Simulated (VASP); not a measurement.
Here is a VASP 6.6.1 calculation.

Contents of INCAR:

```
PREC = Accurate
ENCUT = 520
EDIFF = 1E-6
ISMEAR = -1
SIGMA = 0.05
LREAL = F
LASPH = T
NELM = 80
ALGO = Normal
ISIF = 2
LWAVE = F
LCHARG = F
GGA = PE
NBANDS = 13
```

KPOINTS

```
Automatic mesh
0
Gamma
  18 18 18
```

The input POSCAR:

```
Mo
1.0
    0.0000000000      2.0143006544      2.0143006544
    2.0143006544      0.0000000000      2.0143006544
    2.0143006544      2.0143006544      0.0000000000
Mo
1
Direct
    0.0000000000      0.0000000000      0.0000000000
```

Potentials or basis: VASP PAW PBE potentials, release 64 (Mo_sv).

Command:

```bash
$ cat potpaw_PBE.64/Mo_sv/POTCAR > POTCAR
$ mpirun -np 1 vasp_std > vasp.out
```

(1) Estimate the band gap on the k mesh.

(2) What does it give for the pressure?

Results:

(1) zero (band 7 reaches 15.35 eV, above the bottom of band 8 at 10.80 eV).

(2) -4.1 GPa.

The PBE single point behind this took 93 s of wall time on one MPI rank of AMD EPYC 7R13. The host was shared with other jobs.
